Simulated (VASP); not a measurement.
Set up this calculation in VASP 6.6.1, as the native input.

* Task: single point
* Functional: PBE
* Potentials or basis: VASP PAW PBE potentials, release 64 (Ni, O)
* Cutoff: 520 eV
* k mesh: 10 × 18 × 14
* Occupations: gaussian, width 0.1 eV
* Spin: no spin polarisation
* Dipole correction: no
* k mesh for the DOS: 15 × 27 × 21
* Occupations for the DOS: tetrahedron
* Further INCAR settings: ALGO = Normal; EDIFF = 1e-07

Crystal: NiO.

```
CELL_PARAMETERS angstrom
4.93680 0.00000 0.00000
0.00000 2.64153 0.00000
0.00000 0.00000 3.69292
ATOMIC_POSITIONS crystal
Ni 0.00000 0.00000 0.00000
Ni 0.50000 0.00000 0.00000
O 0.75000 0.50000 0.16828
O 0.25000 0.50000 0.83172
```

The input as run:

POSCAR

```
NiO
1.0
    4.9367993841      0.0000000000      0.0000000000
    0.0000000000      2.6415287464      0.0000000000
    0.0000000000      0.0000000000      3.6929249362
Ni O
2 2
Direct
    0.0000000000      0.0000000000      0.0000000000
    0.5000000000      0.0000000000      0.0000000000
    0.7500000000      0.5000000000      0.1682796906
    0.2500000000      0.5000000000      0.8317203094
```

INCAR.step1

```
SYSTEM = NiO
  PREC = Accurate
  ENCUT = 520
  EDIFF = 1E-7
  ISMEAR = 0
  SIGMA = 0.1
  LREAL = .False.
  LASPH = .True.
  NELM = 60
  ALGO = Normal
  ISIF = 2
  LWAVE = .False.
  LCHARG = .True.
  LMAXMIX = 4
  GGA = PE
  NBANDS = 24
```

KPOINTS.step1

```
regular mesh
0
Gamma
  10 18 14
  0 0 0
```

INCAR.step2

```
SYSTEM = NiO
  PREC = Accurate
  ENCUT = 520
  EDIFF = 1E-7
  ISMEAR = -5
  SIGMA = 0.1
  LREAL = .False.
  LASPH = .True.
  NELM = 60
  ALGO = Normal
  ISIF = 2
  LWAVE = .False.
  LCHARG = .False.
  LMAXMIX = 4
  GGA = PE
  LORBIT = 10
  NEDOS = 1001
  ICHARG = 11
```

KPOINTS.step2

```
regular mesh
0
Gamma
  15 27 21
  0 0 0
```

Potentials or basis: VASP PAW PBE potentials, release 64 (Ni, O).

Command:

```console
$ cat potpaw_PBE.64/Ni/POTCAR potpaw_PBE.64/O/POTCAR > POTCAR
$ cp INCAR.step1 INCAR
$ cp KPOINTS.step1 KPOINTS
$ mpirun -np 1 vasp_std > vasp.out
$ cp INCAR.step2 INCAR
$ cp KPOINTS.step2 KPOINTS
$ mpirun -np 1 vasp_std > vasp.out
```

Results of the run:

- Valence electrons inside the program's atomic spheres: Ni 9.31; O 4.96

Caveat: the run has no spin polarisation.

Wall time 33 min on 1 thread of AMD EPYC 7571, with other jobs on the host, peak memory 1.1 GiB.
